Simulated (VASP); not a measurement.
# K27Br26Cl (a cell with a defect) in VASP: single point with PBE

Aim: the single point of K27Br26Cl (a cell with a defect) with PBE.

All numbers are computed with VASP 6.6.1; they aren't measurements. Logs are shortened: lines on timing, memory, paths and dates and some standing lists are left out, and cuts for length are marked.

### 1 The cell of the first run

The cell holds a defect, 54 atoms: a = 14.001 Å, b = 14.001 Å, c = 14.001 Å, α = 60.00°, β = 60.00°, γ = 60.00°.

### 2 Single point, PBE

Input file INCAR:

```
PREC     = Accurate       # precision mode
ENCUT    = 520            # plane-wave cutoff, eV
EDIFF    = 1E-7           # SCF threshold, eV
ISMEAR   = -1             # smearing method
SIGMA    = 0.01           # smearing width, eV
LREAL    = Auto         
LASPH    = T              # aspherical terms in the spheres
NELM     = 60             # most SCF steps
ALGO     = Normal         # electronic algorithm
ISIF     = 2              # what is computed and relaxed
LWAVE    = F              # write WAVECAR
LCHARG   = F              # write CHGCAR
GGA      = PE             # functional
NBANDS   = 249            # bands
LUSENCCL = F
```

Input file KPOINTS:

```
Automatic mesh
0
Gamma
  2 2 2
```

Input file POSCAR:

```
K27Br26Cl
1.0
    0.0000000000      9.9000000000      9.9000000000
    9.9000000000      0.0000000000      9.9000000000
    9.9000000000      9.9000000000      0.0000000000
K Cl Br
27 1 26
Direct
   -0.0000513165     -0.0000513165     -0.0000513165
    0.0037277426      0.0037277426      0.3296055907
   -0.0000513165     -0.0000513165      0.6668206163
    0.0037277426      0.3296055907      0.0037277426
    0.0037277426      0.3296055907      0.3296055907
   -0.0000516186      0.3333849520      0.6666666667
   -0.0000513165      0.6668206163     -0.0000513165
   -0.0000516186      0.6666666667      0.3333849520
   -0.0000516186      0.6666666667      0.6666666667
    0.3296055907      0.0037277426      0.0037277426
    0.3296055907      0.0037277426      0.3296055907
    0.3333849520     -0.0000516186      0.6666666667
    0.3296055907      0.3296055907      0.0037277426
    0.3333846499      0.3333846499      0.3333846499
    0.3333846499      0.3333846499      0.6665127170
    0.3333849520      0.6666666667     -0.0000516186
    0.3333846499      0.6665127170      0.3333846499
    0.3333849520      0.6666666667      0.6666666667
    0.6668206163     -0.0000513165     -0.0000513165
    0.6666666667     -0.0000516186      0.3333849520
    0.6666666667     -0.0000516186      0.6666666667
    0.6666666667      0.3333849520     -0.0000516186
    0.6665127170      0.3333846499      0.3333846499
    0.6666666667      0.3333849520      0.6666666667
    0.6666666667      0.6666666667     -0.0000516186
    0.6666666667      0.6666666667      0.3333849520
    0.6666666667      0.6666666667      0.6666666667
    0.1666666667      0.1666666667      0.1666666667
    0.1666666667      0.1666666667      0.4994070960
    0.1666666667      0.1666666667      0.8339262373
    0.1666666667      0.4994070960      0.1666666667
    0.1667447232      0.4999739811      0.4999739811
    0.1666666667      0.4994070960      0.8339262373
    0.1666666667      0.8339262373      0.1666666667
    0.1666666667      0.8339262373      0.4994070960
    0.1665886101      0.8333593522      0.8333593522
    0.4994070960      0.1666666667      0.1666666667
    0.4999739811      0.1667447232      0.4999739811
    0.4994070960      0.1666666667      0.8339262373
    0.4999739811      0.4999739811      0.1667447232
    0.4999739811      0.4999739811      0.4999739811
    0.4988043362      0.4988043362      0.8345289971
    0.4994070960      0.8339262373      0.1666666667
    0.4988043362      0.8345289971      0.4988043362
    0.4988043362      0.8345289971      0.8345289971
    0.8339262373      0.1666666667      0.1666666667
    0.8339262373      0.1666666667      0.4994070960
    0.8333593522      0.1665886101      0.8333593522
    0.8339262373      0.4994070960      0.1666666667
    0.8345289971      0.4988043362      0.4988043362
    0.8345289971      0.4988043362      0.8345289971
    0.8333593522      0.8333593522      0.1665886101
    0.8345289971      0.8345289971      0.4988043362
    0.8333593522      0.8333593522      0.8333593522
```

Potentials or basis: VASP PAW PBE potentials, release 64 (K_sv, Cl, Br).

Started as:

```console
> cat potpaw_PBE.64/K_sv/POTCAR potpaw_PBE.64/Cl/POTCAR potpaw_PBE.64/Br/POTCAR > POTCAR
> mpirun -np 1 vasp_std > vasp.out
```

OUTCAR:

```text
PREC = Accurate
   ENCUT = 520
   EDIFF = 1E-7
   ISMEAR = -1
   LREAL = Auto
   LASPH = T
   NELM = 60
   ISIF = 2
   GGA = PE

 ion  position               nearest neighbor table
   1  1.000  1.000  1.000-  52 3.30  48 3.30  36 3.30  46 3.30  34 3.30  30 3.30
   2  0.004  0.004  0.330-  28 3.23  34 3.29  46 3.29  35 3.29  47 3.29
   3  1.000  1.000  0.667-  36 3.30  48 3.30  54 3.30  29 3.30  35 3.30  47 3.30
   4  0.004  0.330  0.004-  28 3.23  30 3.29  46 3.29  33 3.29  49 3.29
   5  0.004  0.330  0.330-  28 3.23  47 3.29  49 3.29  29 3.29  31 3.29
   6  1.000  0.333  0.667-  51 3.30  50 3.30  32 3.30  48 3.30
   7  1.000  0.667  1.000-  36 3.30  52 3.30  54 3.30  31 3.30  33 3.30  49 3.30
   8  1.000  0.667  0.333-  53 3.30  50 3.30  32 3.30  52 3.30
   9  1.000  0.667  0.667-  51 3.30  53 3.30  54 3.30  32 3.30
  10  0.330  0.004  0.004-  28 3.23  30 3.29  34 3.29  39 3.29  43 3.29
  11  0.330  0.004  0.330-  28 3.23  35 3.29  43 3.29  37 3.29  29 3.29
  12  0.333  1.000  0.667-  45 3.30  44 3.30  38 3.30  36 3.30
  13  0.330  0.330  0.004-  28 3.23  33 3.29  39 3.29  37 3.29  31 3.29
  14  0.333  0.333  0.333-  32 3.30  38 3.30  40 3.30  37 3.30  31 3.30  29 3.30
  15  0.333  0.333  0.667-  41 3.30  38 3.30  32 3.30  30 3.30  39 3.30  33 3.30
  16  0.333  0.667  1.000-  45 3.30  42 3.30  40 3.30  36 3.30
  17  0.333  0.667  0.333-  41 3.30  40 3.30  32 3.30  34 3.30  35 3.30  43 3.30
  18  0.333  0.667  0.667-  42 3.30  44 3.30  36 3.30  41 3.30
  19  0.667  1.000  1.000-  48 3.30  52 3.30  54 3.30  37 3.30  43 3.30  39 3.30
  20  0.667  1.000  0.333-  53 3.30  44 3.30  38 3.30  52 3.30
  21  0.667  1.000  0.667-  45 3.30  53 3.30  54 3.30  38 3.30
  22  0.667  0.333  1.000-  51 3.30  42 3.30  40 3.30  48 3.30
  23  0.667  0.333  0.333-  41 3.30  40 3.30  38 3.30  46 3.30  47 3.30  49 3.30
  24  0.667  0.333  0.667-  42 3.30  50 3.30  48 3.30  41 3.30
  25  0.667  0.667  1.000-  45 3.30  51 3.30  54 3.30  40 3.30
  26  0.667  0.667  0.333-  44 3.30  50 3.30  52 3.30  41 3.30
  27  0.667  0.667  0.667-
  28  0.167  0.167  0.167-   5 3.23  11 3.23  13 3.23  10 3.23   4 3.23   2 3.23
  29  0.167  0.167  0.499-   5 3.29  11 3.29  14 3.30   3 3.30
  30  0.167  0.167  0.834-   4 3.29  10 3.29   1 3.30  15 3.30
  31  0.167  0.499  0.167-   5 3.29  13 3.29  14 3.30   7 3.30
  32  0.167  0.500  0.500-  14 3.30  15 3.30  17 3.30   8 3.30   6 3.30   9 3.30
  33  0.167  0.499  0.834-  13 3.29   4 3.29  15 3.30   7 3.30
  34  0.167  0.834  0.167-   2 3.29  10 3.29   1 3.30  17 3.30
  35  0.167  0.834  0.499-  11 3.29   2 3.29  17 3.30   3 3.30
  36  0.167  0.833  0.833-   3 3.30   7 3.30   1 3.30  18 3.30  12 3.30  16 3.30
  37  0.499  0.167  0.167-  11 3.29  13 3.29  14 3.30  19 3.30
  38  0.500  0.167  0.500-  14 3.30  15 3.30  23 3.30  20 3.30  12 3.30  21 3.30
  39  0.499  0.167  0.834-  13 3.29  10 3.29  15 3.30  19 3.30
  40  0.500  0.500  0.167-  14 3.30  17 3.30  23 3.30  22 3.30  16 3.30  25 3.30
  41  0.500  0.500  0.500-  15 3.30  17 3.30  23 3.30  18 3.30  24 3.30  26 3.30
  42  0.499  0.499  0.835-  18 3.30  24 3.30  22 3.30  16 3.30
  43  0.499  0.834  0.167-  11 3.29  10 3.29  17 3.30  19 3.30
  44  0.499  0.835  0.499-  18 3.30  26 3.30  20 3.30  12 3.30
  45  0.499  0.835  0.835-  12 3.30  16 3.30  21 3.30  25 3.30
  46  0.834  0.167  0.167-   2 3.29   4 3.29   1 3.30  23 3.30
  47  0.834  0.167  0.499-   5 3.29   2 3.29  23 3.30   3 3.30
  48  0.833  0.167  0.833-   3 3.30  19 3.30   1 3.30  24 3.30   6 3.30  22 3.30
  49  0.834  0.499  0.167-   5 3.29   4 3.29  23 3.30   7 3.30
  50  0.835  0.499  0.499-  24 3.30  26 3.30   6 3.30   8 3.30
  51  0.835  0.499  0.835-   6 3.30  22 3.30   9 3.30  25 3.30
  52  0.833  0.833  0.167-   7 3.30  19 3.30   1 3.30  26 3.30  20 3.30   8 3.30
  53  0.835  0.835  0.499-   8 3.30  20 3.30   9 3.30  21 3.30
  54  0.833  0.833  0.833-   3 3.30   7 3.30  19 3.30  25 3.30  21 3.30   9 3.30

  LATTYP: Found a face centered cubic cell.
 ALAT       =    19.8000000000

  Lattice vectors:

 A1 = (   0.0000000000,   9.9000000000,   9.9000000000)
 A2 = (   9.9000000000,   0.0000000000,   9.9000000000)
 A3 = (   9.9000000000,   9.9000000000,   0.0000000000)

Analysis of symmetry for initial positions (statically):
=====================================================================
 Subroutine PRICEL returns:
 Original cell was already a primitive cell.

 Routine SETGRP: Setting up the symmetry group for a
 face centered cubic supercell.

 Subroutine GETGRP returns: Found 48 space group operations
 (whereof  6 operations were pure point group operations)
 out of a pool of 48 trial point group operations.

The static configuration has the point symmetry C_3v.
 The point group associated with its full space group is O_h .

[... 160 lines left out ...]

  Length of vectors
     0.043738657  0.043738657  0.043738657

  Shift w.r.t. Gamma in fractional coordinates (k-lattice)
     0.000000000  0.000000000  0.000000000

 Subroutine IBZKPT returns following result:
 ===========================================

 Found      3 irreducible k-points:

 Following reciprocal coordinates:
            Coordinates               Weight
  0.000000  0.000000  0.000000      1.000000
  0.500000  0.000000  0.000000      4.000000
  0.500000  0.500000  0.000000      3.000000
   k-points           NKPTS =      3   k-points in BZ     NKDIM =      3   number of bands    NBANDS=    249
   number of dos      NEDOS =    301   number of ions     NIONS =     54
   total plane-waves  NPLWV = ******
   dimension x,y,z NGX =   108 NGY =  108 NGZ =  108
   dimension x,y,z NGXF=   216 NGYF=  216 NGZF=  216
   ions per type =              27   1  26
   NGX,Y,Z   is equivalent  to a cutoff of  12.82, 12.82, 12.82 a.u.
   NGXF,Y,Z  is equivalent  to a cutoff of  25.65, 25.65, 25.65 a.u.
 SYSTEM =  unknown system
   PREC   = accura    normal or accurate (medium, high low for compatibility)
   ISTART =      0    job   : 0-new  1-cont  2-samecut
   ICHARG =      2    charge: 1-file 2-atom 10-const
   ISPIN  =      1    spin polarized calculation?
   LNONCOLLINEAR =      F non collinear calculations
   LSORBIT =      F    spin-orbit coupling
   LASPH  =      T    aspherical Exc in radial PAW
   ENCUT  =  520.0 eV  38.22 Ry    6.18 a.u.  26.03 26.03 26.03*2*pi/ulx,y,z
   NELM   =     60;   NELMIN=  2; NELMDL= -5     # of ELM steps
   EDIFF  = 0.1E-06   stopping-criterion for ELM
   LREAL  =      T    real-space projection
   EDIFFG = 0.1E-05   stopping-criterion for IOM
   NSW    =      0    number of steps for IOM
   IBRION =     -1    ionic relax: 0-MD 1-quasi-New 2-CG
   NFREE  =      0    steps in history (QN), initial steepest desc. (CG)
   ISIF   =      2    stress and relaxation
   ISYM   =      2    0-nonsym 1-usesym 2-fastsym
   POTIM  = 0.5000    time-step for ionic-motion
   TEBEG  =    0.0;   TEEND  =   0.0 temperature during run
   PSTRESS=    0.0 pullay stress
   NELECT =     432.0000    total number of electrons
   NUPDOWN=      -1.0000    fix difference up-down
   EMIN   =  10.00;   EMAX   =-10.00  energy-range for DOS
   EFERMI =   0.00;   METHOD = LEGACY
   ISMEAR =    -1;   SIGMA  =   0.01  broadening in eV -4-tet -1-fermi 0-gaus
   EFERMI_NEDOS =   21; number of points for ismear=-14 and -15
   IALGO  =     38    algorithm
   IMIX   =      4    mixing-type and parameters
     AMIX     =   0.40;   BMIX     =  1.00
     AMIX_MAG =   1.60;   BMIX_MAG =  1.00
  volume/ion in A,a.u.               =      35.94       242.51
  Fermi-wavevector in a.u.,A,eV,Ry     =   0.992181  1.874950 13.393889  0.984423
  Thomas-Fermi vector in A             =   2.123975
   LORBIT       =      0    0 simple, 1 ext, 2 COOP (PROOUT), +10 PAW based schemes
   GGA     = PE    functional components
   LHFCALC =     F    Hartree Fock is set to
   AEXX    =    0.0000 exact exchange contribution
   IVDW    =     0    specifies the selected vdW correction
   LEPSILON=     F    determine dielectric tensor
   LRPA    =     F    only Hartree local field effects (RPA)
 non-spin polarized calculation
  energy-cutoff  :      520.00
  volume of cell :     1940.60
 maximum number of plane-waves:     52296
 NGX is ok and might be reduce to   108

 number of electron     431.9999948 magnetization

 Free energy of the ion-electron system (eV)
  ---------------------------------------------------
  ext. energy  EPLUGINS =         0.00000000
  ---------------------------------------------------
  free energy    TOTEN  =      -168.40818801 eV

  energy without entropy =     -168.40818801  energy(sigma->0) =     -168.40818801

 E-fermi :  -1.4928     XC(G=0):  -7.3563

 val. band max:       -1.7526952532   @ k =   0.0000   0.0000   0.0000
 cond. band min:       2.6807759306   @ k =   0.0000   0.0000   0.0000
 fundamental gap:      4.4334711838
 Fermi energy:        -1.4927809363

 k-point     1 :       0.0000    0.0000    0.0000
  band No.  band energies     occupation
      1     -29.5693      2.00000
      2     -29.5528      2.00000
      3     -29.5503      2.00000
      4     -29.5503      2.00000
      5     -29.5503      2.00000
      6     -29.5491      2.00000
[... 682 lines left out ...]
    227       4.8604      0.00000
    228       4.9991      0.00000
 [bands above 228 left out]

------------------------ aborting loop because EDIFF is reached ----------------------------------------

  FORCE on cell =-STRESS in cart. coord.  units (eV):
  Direction    XX          YY          ZZ          XY          YZ          ZX
  --------------------------------------------------------------------------------------
  -------------------------------------------------------------------------------------
  Total        7.9382417      7.9382417      7.9382417     -0.0000000      0.0000000      0.0000000
  in kB        6.5538926      6.5538926      6.5538926     -0.0000000      0.0000000      0.0000000
  external PRESSURE =       6.5538926 kB  Pullay stress =       0.0000000 kB

 VOLUME and BASIS-vectors are now :
 -----------------------------------------------------------------------------
  energy-cutoff  :      520.00
  volume of cell :     1940.60
      direct lattice vectors                 reciprocal lattice vectors
     0.000000000  9.900000000  9.900000000    -0.050505051  0.050505051  0.050505051
     9.900000000  0.000000000  9.900000000     0.050505051 -0.050505051  0.050505051
     9.900000000  9.900000000  0.000000000     0.050505051  0.050505051 -0.050505051

 POSITION                                       TOTAL-FORCE (eV/Angst)
 -----------------------------------------------------------------------------------
     19.79898     19.79898     19.79898        -0.000401     -0.000401     -0.000401
      3.30000      3.30000      0.07381        -0.000000     -0.000000      0.001514
     16.50102     16.50102     19.79898         0.000401      0.000401     -0.000401
      3.30000      0.07381      3.30000        -0.000000      0.001514     -0.000000
      6.52619      3.30000      3.30000        -0.001514     -0.000000     -0.000000
      9.90051     16.49949     13.20000         0.001836     -0.001836     -0.000000
[... 46 lines left out ...]
     13.20000     13.20000     16.52367        -0.000000     -0.000000     -0.000831
     16.50052     16.50052     16.50052        -0.000508     -0.000508     -0.000508
 -----------------------------------------------------------------------------------
    total drift:                                0.000019      0.000019      0.000019

  FREE ENERGIE OF THE ION-ELECTRON SYSTEM (eV)
  ---------------------------------------------------
  free  energy   TOTEN  =      -168.4081880106 eV

  energy  without entropy=     -168.4081880106  energy(sigma->0) =     -168.40818801
```

Run time: 3.3 min. Hardware: 1 × NVIDIA H100 80GB with 1 thread of Intel Xeon 8481C, shared host; peak memory 2.7 GiB.

What came out:

```
Free energy            : -168.4082 eV
Pressure               : 0.7 GPa
Largest force          : 0.010 eV/Å
Band gap on the k mesh : 4.43 eV
```

Forces on the atoms (eV/Å):
```
K    0.000  0.000  0.000
K    0.000  0.000  0.002
K    0.000  0.000  0.000
K    0.000  0.002  0.000
K   -0.002  0.000  0.000
K    0.002 -0.002  0.000
K    0.000  0.000  0.000
K    0.002  0.000 -0.002
K    0.000 -0.002 -0.002
K    0.002  0.000  0.000
K    0.000 -0.002  0.000
K   -0.002  0.002  0.000
K    0.000  0.000 -0.002
K    0.000  0.000  0.000
K    0.000  0.000  0.000
K   -0.002  0.000  0.002
K    0.000  0.000  0.000
K    0.000  0.002  0.002
K    0.000  0.000  0.000
K    0.000  0.002 -0.002
K   -0.002  0.000 -0.002
K    0.000 -0.002  0.002
K    0.000  0.000  0.000
K    0.002  0.000  0.002
K   -0.002 -0.002  0.000
K    0.002  0.002  0.000
K    0.000  0.000  0.000
Cl   0.000  0.000  0.000
Br  -0.007 -0.007  0.000
Br   0.007  0.007  0.000
Br  -0.007  0.000 -0.007
Br   0.001 -0.001 -0.001
Br   0.000  0.007 -0.007
Br   0.007  0.000  0.007
Br   0.000 -0.007  0.007
Br  -0.001  0.001  0.001
Br   0.000 -0.007 -0.007
Br  -0.001  0.001 -0.001
Br   0.007  0.000 -0.007
Br  -0.001 -0.001  0.001
Br   0.001  0.001  0.001
Br   0.000  0.000  0.001
Br   0.007 -0.007  0.000
Br   0.000  0.001  0.000
Br  -0.001  0.000  0.000
Br   0.000  0.007  0.007
Br  -0.007  0.000  0.007
Br   0.001 -0.001  0.001
Br  -0.007  0.007  0.000
Br   0.001  0.000  0.000
Br   0.000 -0.001  0.000
Br   0.001  0.001 -0.001
Br   0.000  0.000 -0.001
Br  -0.001 -0.001 -0.001
```
